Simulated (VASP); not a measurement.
# SbPt (P1) in VASP: a series of runs

The runs below take SbPt through single point, molecular dynamics, with PBEsol.

Everything below comes from runs of VASP 6.6.1. Logs are shortened: lines on timing, memory, paths and dates and some standing lists are left out, and cuts for length are marked.

## 1. The cell of the first run

The typed cell holds 4 atoms: a = 4.217 Å, b = 4.151 Å, c = 5.500 Å, α = 89.68°, β = 89.27°, γ = 59.66°.

## 2. Single point, PBEsol

INCAR reads:

```
PREC = Accurate
ENCUT = 520
EDIFF = 1E-7
ISMEAR = -5
SIGMA = 0.1
LREAL = False
LASPH = True
NELM = 100
ALGO = Normal
ISIF = 2
LWAVE = False
LCHARG = False
GGA = PS
NBANDS = 23
```

KPOINTS reads:

```
regular mesh
0
Gamma
  4 4 3
```

POSCAR reads:

```
SbPt
1.0
    2.1141140000      3.6486020000      0.0265680000
   -2.0484780000      3.6107070000      0.0113240000
    0.0201960000      0.0289860000      5.5001370000
Pt Sb
2 2
Direct
    0.9645912221      0.0223784973      0.0433775243
    0.9793488525      0.9439855045      0.4448612767
    0.3181677693      0.3429241012      0.2850337448
    0.6179728323      0.8113686426      0.7649434476
```

Potentials or basis: VASP PAW PBE potentials, release 64 (Pt, Sb).

Command:

```console
$ cat potpaw_PBE.64/Pt/POTCAR potpaw_PBE.64/Sb/POTCAR > POTCAR
$ mpirun -np 1 vasp_std > vasp.out
```

OUTCAR:

```text
PREC = Accurate
   ENCUT = 520
   EDIFF = 1E-7
   ISMEAR = -5
   LREAL = False
   LASPH = True
   NELM = 100
   ISIF = 2
   GGA = PS

 ion  position               nearest neighbor table
   1  0.965  0.022  0.043-   2 2.23   4 2.57   3 2.69   3 2.78   3 2.80   4 2.86   4 3.22   2 3.31

   2  0.979  0.944  0.445-   1 2.23   3 2.33   4 2.55   3 2.58   3 2.81   4 3.04   1 3.31   4 3.58

   3  0.318  0.343  0.285-   2 2.33   2 2.58   1 2.69   1 2.78   1 2.80   2 2.81   4 3.26   4 3.44
                             4 3.68
   4  0.618  0.811  0.765-   2 2.55   1 2.57   1 2.86   2 3.04   1 3.22   3 3.26   3 3.44   2 3.58
                             3 3.68

  Warning from LATTYP: Got some problem with cell dimensions!
  Tried to take original basis but could not verify dimensions!
  LATTYP: Found a triclinic cell.
 ALAT       =     9.0281931209
 B/A-ratio  =     1.2124657945
 C/A-ratio  =     0.6092304831
 COS(alpha) =     0.0013641863
 COS(beta)  =     0.6083557324
 COS(gamma) =     0.7796339694

  Lattice vectors:

 A1 = (   6.1908740000,  -3.6017980000,  -5.4962170000)
 A2 = (   8.2595480000,  -7.1835190000,  -0.0074040000)
 A3 = (  -0.0201960000,  -0.0289860000,  -5.5001370000)

Analysis of symmetry for initial positions (statically):
=====================================================================
 Subroutine PRICEL returns:
 Original cell was already a primitive cell.

 Routine SETGRP: Setting up the symmetry group for a
 triclinic supercell.

 Subroutine GETGRP returns: Found  1 space group operations
 (whereof  1 operations were pure point group operations)
 out of a pool of  2 trial point group operations.

The static configuration has the point symmetry C_1 .

Analysis of symmetry for dynamics (positions and initial velocities):
=====================================================================
 Subroutine PRICEL returns:
 Original cell was already a primitive cell.

 Routine SETGRP: Setting up the symmetry group for a
 triclinic supercell.

 Subroutine GETGRP returns: Found  1 space group operations
 (whereof  1 operations were pure point group operations)
 out of a pool of  2 trial point group operations.

The dynamic configuration has the point symmetry C_1 .

 Subroutine INISYM returns: Found  1 space group operations
 (whereof  1 operations are pure point group operations),
 and found     1 'primitive' translations

----------------------------------------------------------------------------------------

                                     Primitive cell

  volume of cell :      83.0901

  direct lattice vectors                    reciprocal lattice vectors
     2.114114000  3.648602000  0.026568000     0.239006286  0.135601462 -0.001592236
    -2.048478000  3.610707000  0.011324000    -0.241509422  0.139937018  0.000149325
     0.020196000  0.028986000  5.500137000    -0.000657268 -0.000943123  0.181821037

  length of vectors
     4.216927841  4.151336579  5.500250457     0.274798647  0.279122182  0.181824671

  position of ions in fractional coordinates (direct lattice)
     0.964591222  0.022378497  0.043377524
     0.979348853  0.943985504  0.444861277
     0.318167769  0.342924101  0.285033745
     0.617972832  0.811368643  0.764943448

  ion indices of the primitive-cell ions
   primitive index   ion index
                 1           1
                 2           2
                 3           3
                 4           4

----------------------------------------------------------------------------------------

 KPOINTS: regular mesh

Automatic generation of k-mesh.
 Grid dimensions read from file:
 generate k-points for:    4    4    3

 Generating k-lattice:

  Cartesian coordinates                     Fractional coordinates (reciprocal lattice)
     0.059751572  0.033900366 -0.000398059     0.250000000 -0.000000000  0.000000000
    -0.060377356  0.034984255  0.000037331    -0.000000000  0.250000000  0.000000000
    -0.000219089 -0.000314374  0.060607012    -0.000000000  0.000000000  0.333333333

  Length of vectors
     0.068699662  0.069780545  0.060608224

  Shift w.r.t. Gamma in fractional coordinates (k-lattice)
     0.000000000  0.000000000  0.000000000

 TETIRR: Found    144 inequivalent tetrahedra from      288

 Subroutine IBZKPT returns following result:
 ===========================================

 Found     26 irreducible k-points:

 Following reciprocal coordinates:
            Coordinates               Weight
  0.000000  0.000000  0.000000      1.000000
  0.250000  0.000000  0.000000      2.000000
  0.500000  0.000000  0.000000      1.000000
 -0.000000  0.250000  0.000000      2.000000
  0.250000  0.250000  0.000000      2.000000
  0.500000  0.250000  0.000000      2.000000
[... 16 lines left out ...]
 -0.000000 -0.250000  0.333333      2.000000
  0.250000 -0.250000  0.333333      2.000000
 [... further k-points ...]
   k-points           NKPTS =     26   k-points in BZ     NKDIM =     26   number of bands    NBANDS=     23
   number of dos      NEDOS =    301   number of ions     NIONS =      4
   total plane-waves  NPLWV =  43008
   dimension x,y,z NGX =    32 NGY =   32 NGZ =   42
   dimension x,y,z NGXF=    64 NGYF=   64 NGZF=   84
   ions per type =               2   2
   NGX,Y,Z   is equivalent  to a cutoff of  12.62, 12.81, 12.69 a.u.
   NGXF,Y,Z  is equivalent  to a cutoff of  25.23, 25.63, 25.39 a.u.
 SYSTEM =  unknown system
   PREC   = accura    normal or accurate (medium, high low for compatibility)
   ISTART =      0    job   : 0-new  1-cont  2-samecut
   ICHARG =      2    charge: 1-file 2-atom 10-const
   ISPIN  =      1    spin polarized calculation?
   LNONCOLLINEAR =      F non collinear calculations
   LSORBIT =      F    spin-orbit coupling
   LASPH  =      T    aspherical Exc in radial PAW
   ENCUT  =  520.0 eV  38.22 Ry    6.18 a.u.   7.84  7.72 10.23*2*pi/ulx,y,z
   NELM   =    100;   NELMIN=  2; NELMDL= -5     # of ELM steps
   EDIFF  = 0.1E-06   stopping-criterion for ELM
   LREAL  =      F    real-space projection
   EDIFFG = 0.1E-05   stopping-criterion for IOM
   NSW    =      0    number of steps for IOM
   IBRION =     -1    ionic relax: 0-MD 1-quasi-New 2-CG
   NFREE  =      0    steps in history (QN), initial steepest desc. (CG)
   ISIF   =      2    stress and relaxation
   ISYM   =      2    0-nonsym 1-usesym 2-fastsym
   POTIM  = 0.5000    time-step for ionic-motion
   TEBEG  =    0.0;   TEEND  =   0.0 temperature during run
   PSTRESS=    0.0 pullay stress
   NELECT =      30.0000    total number of electrons
   NUPDOWN=      -1.0000    fix difference up-down
   EMIN   =  10.00;   EMAX   =-10.00  energy-range for DOS
   EFERMI =   0.00;   METHOD = LEGACY
   ISMEAR =    -5;   SIGMA  =   0.10  broadening in eV -4-tet -1-fermi 0-gaus
   EFERMI_NEDOS =   21; number of points for ismear=-14 and -15
   IALGO  =     38    algorithm
   IMIX   =      4    mixing-type and parameters
     AMIX     =   0.40;   BMIX     =  1.00
     AMIX_MAG =   1.60;   BMIX_MAG =  1.00
  volume/ion in A,a.u.               =      20.77       140.18
  Fermi-wavevector in a.u.,A,eV,Ry     =   1.165732  2.202915 18.489390  1.358932
  Thomas-Fermi vector in A             =   2.302254
   LORBIT       =      0    0 simple, 1 ext, 2 COOP (PROOUT), +10 PAW based schemes
   GGA     = PS    functional components
   LHFCALC =     F    Hartree Fock is set to
   AEXX    =    0.0000 exact exchange contribution
   IVDW    =     0    specifies the selected vdW correction
   LEPSILON=     F    determine dielectric tensor
   LRPA    =     F    only Hartree local field effects (RPA)
 non-spin polarized calculation
 Fermi weights with tetrahedron method with Bloechl corrections
  energy-cutoff  :      520.00
  volume of cell :       83.09
 maximum number of plane-waves:      2258
   NGX = 15   NGY = 15   NGZ = 21

 number of electron      30.0000000 magnetization

 Free energy of the ion-electron system (eV)
  ---------------------------------------------------
  ext. energy  EPLUGINS =         0.00000000
  ---------------------------------------------------
  free energy    TOTEN  =       -21.48710090 eV

  energy without entropy =      -21.48710090  energy(sigma->0) =      -21.48710090

 E-fermi :   9.5683     XC(G=0): -11.3856

 val. band max:        9.5961225622   @ k =   0.2500   0.0000   0.0000
 cond. band min:       9.7135630320   @ k =  -0.2500   0.0000   0.3333
 fundamental gap:      0.1174404699
 Fermi energy:         9.5682581619

 k-point     1 :       0.0000    0.0000    0.0000
  band No.  band energies     occupation
      1      -3.3615      2.00000
      2       0.2431      2.00000
      3       2.6790      2.00000
      4       2.8760      2.00000
      5       3.0589      2.00000
      6       3.5343      2.00000
[... 15 lines left out ...]
     22      16.2932      0.00000
     23      17.2899      0.00000

 k-point     2 :       0.2500    0.0000    0.0000
  band No.  band energies     occupation
      1      -2.6784      2.00000
      2      -0.1255      2.00000
      3       2.6223      2.00000
      4       2.9994      2.00000
      5       3.2714      2.00000
      6       3.6848      2.00000
[... 15 lines left out ...]
     22      16.2088      0.00000
     23      16.6873      0.00000

 k-point     3 :       0.5000    0.0000    0.0000
  band No.  band energies     occupation
      1      -1.4325      2.00000
      2      -0.7151      2.00000
      3       1.7808      2.00000
      4       3.0392      2.00000
      5       3.1464      2.00000
      6       4.8552      2.00000
[... 15 lines left out ...]
     22      16.2585      0.00000
     23      19.2412      0.00000
[... 495 lines left out ...]
 k-point    23 :      -0.0000   -0.2500    0.3333
  band No.  band energies     occupation
      1      -2.2887      2.00000
      2      -0.6816      2.00000
      3       2.5831      2.00000
      4       3.0507      2.00000
      5       3.2948      2.00000
      6       3.8794      2.00000
[... 15 lines left out ...]
     22      17.1442      0.00000
     23      17.7247      0.00000

 k-point    24 :       0.2500   -0.2500    0.3333
  band No.  band energies     occupation
      1      -1.4351      2.00000
      2      -0.4697      2.00000
      3       2.4703      2.00000
      4       3.0130      2.00000
      5       3.3411      2.00000
      6       3.7370      2.00000
[... 15 lines left out ...]
     22      17.1548      0.00000
     23      17.5401      0.00000

 [... further k-points ...]

------------------------ aborting loop because EDIFF is reached ----------------------------------------

  FORCE on cell =-STRESS in cart. coord.  units (eV):
  Direction    XX          YY          ZZ          XY          YZ          ZX
  --------------------------------------------------------------------------------------
  -------------------------------------------------------------------------------------
  Total       10.4328121      4.8444278     20.8809732     -2.4524620     -1.0455095     -1.0379168
  in kB      201.1697682     93.4122467    402.6355017    -47.2893789    -20.1599444    -20.0135376
  external PRESSURE =     232.4058389 kB  Pullay stress =       0.0000000 kB

 VOLUME and BASIS-vectors are now :
 -----------------------------------------------------------------------------
  energy-cutoff  :      520.00
  volume of cell :       83.09
      direct lattice vectors                 reciprocal lattice vectors
     2.114114000  3.648602000  0.026568000     0.239006286  0.135601462 -0.001592236
    -2.048478000  3.610707000  0.011324000    -0.241509422  0.139937018  0.000149325
     0.020196000  0.028986000  5.500137000    -0.000657268 -0.000943123  0.181821037

 POSITION                                       TOTAL-FORCE (eV/Angst)
 -----------------------------------------------------------------------------------
      1.99429      3.60147      0.26446        -0.996034      2.383638     -9.612300
      0.14571      6.99460      2.48351        -1.701322      1.939463     10.617402
     -0.02407      2.40733      1.58006         2.210125     -2.165371     -1.812004
     -0.34016      5.20652      4.23290         0.487230     -2.157730      0.806902
 -----------------------------------------------------------------------------------
    total drift:                                0.000411     -0.000202     -0.000296

  FREE ENERGIE OF THE ION-ELECTRON SYSTEM (eV)
  ---------------------------------------------------
  free  energy   TOTEN  =       -21.4871008968 eV

  energy  without entropy=      -21.4871008968  energy(sigma->0) =      -21.48710090
```

Run time: 26 s. Hardware: 1 thread of Intel Xeon 6975P-C (Granite Rapids), shared host; peak memory 0.22 GiB.

Results:

```yaml
Free_energy: -21.4871 eV
Pressure: 23.2 GPa
Largest_force: 10.926 eV/Å
Band_gap_on_the_k_mesh: zero (bands 15 and 16 overlap by 2.31 eV)
```

Forces on the atoms (eV/Å):
```
Pt  -0.996  2.384 -9.612
Pt  -1.701  1.939 10.617
Sb   2.210 -2.165 -1.812
Sb   0.487 -2.158  0.807
```

Caveat: the k points lie up to 0.43 Å⁻¹ apart, too coarse for converged energies and pressures of a metal; the PAW data sets were made with another functional, which shifts forces and pressure a little; spin-orbit coupling is left out, which moves the levels of the heavy elements; tetrahedron occupations give inexact forces and stress in metals.

## 3. Single point, PBEsol

INCAR reads:

```
SYSTEM = SbPt
PREC     = Accurate       ! precision mode
ENCUT    = 520            ! plane-wave cutoff, eV
EDIFF    = 1E-7           ! SCF threshold, eV
ISMEAR   = -5             ! smearing method
SIGMA    = 0.1            ! smearing width, eV
LREAL    = .FALSE.        ! projectors in reciprocal space
LASPH    = .TRUE.         ! aspherical terms in the spheres
NELM     = 100            ! most SCF steps
ALGO     = Normal         ! electronic algorithm
ISIF     = 2              ! what is computed and relaxed
LWAVE    = .FALSE.        ! write WAVECAR
LCHARG   = .TRUE.         ! write CHGCAR
GGA      = PS             ! functional
LELF     = .TRUE.         ! ELF
LVHAR    = .TRUE.       
NBANDS   = 23             ! bands
```

KPOINTS reads:

```
Automatic mesh
0
G
  4 4 3
  0 0 0
```

POSCAR reads:

```
SbPt
1.0
    2.1141140000      3.6486020000      0.0265680000
   -2.0484780000      3.6107070000      0.0113240000
    0.0201960000      0.0289860000      5.5001370000
Pt Sb
2 2
Direct
    0.9634490490      0.0323832634      0.0233353056
    0.9750190305      0.9474476340      0.4683230249
    0.3323415258      0.3203785670      0.2809256176
    0.6125666014      0.8123371296      0.7635725119
```

Potentials or basis: VASP PAW PBE potentials, release 64 (Pt, Sb).

Command:

```console
$ cat potpaw_PBE.64/Pt/POTCAR potpaw_PBE.64/Sb/POTCAR > POTCAR
$ mpirun -np 1 vasp_std > vasp.out
```

Run time: 28 s. Hardware: 1 thread of Intel Xeon 6975P-C (Granite Rapids), shared host; peak memory 0.22 GiB.

The run converged. Its results:

```yaml
Free_energy: -23.2383 eV
Pressure: 11.2 GPa
Largest_force: 3.971 eV/Å
Band_gap_on_the_k_mesh: zero (bands 15 and 16 overlap by 2.09 eV)
```

Forces on the atoms (eV/Å):
```
Pt  -0.294  1.712 -3.216
Pt  -0.162  2.204  3.300
Sb  -0.059 -1.054 -1.209
Sb   0.515 -2.861  1.125
```

Stress tensor (GPa, compression positive):
```
 9.00  0.73 -1.72
 0.73  8.61 -1.82
-1.72 -1.82 16.03
```

Levels at points of the mesh, in eV from the Fermi level:
```
           k point  band 13  band 14  band 15  band 16  band 17  band 18
(0.00, 0.00, 0.00)    -0.49     0.42     1.22     2.00     3.06     3.24
(0.50, 0.00, 0.00)    -2.24    -1.88    -1.67    -0.70     1.86     2.13
(0.00, 0.50, 0.00)    -2.25    -2.02    -1.59    -0.36     1.24     3.12
(0.50, 0.50, 0.00)    -2.18    -1.86    -1.54    -0.79     2.15     2.78
```

Caveat: the k points lie up to 0.43 Å⁻¹ apart, too coarse for converged energies and pressures of a metal; the PAW data sets were made with another functional, which shifts forces and pressure a little; spin-orbit coupling is left out, which moves the levels of the heavy elements; tetrahedron occupations give inexact forces and stress in metals.

(Continued in part 2 of 2.)
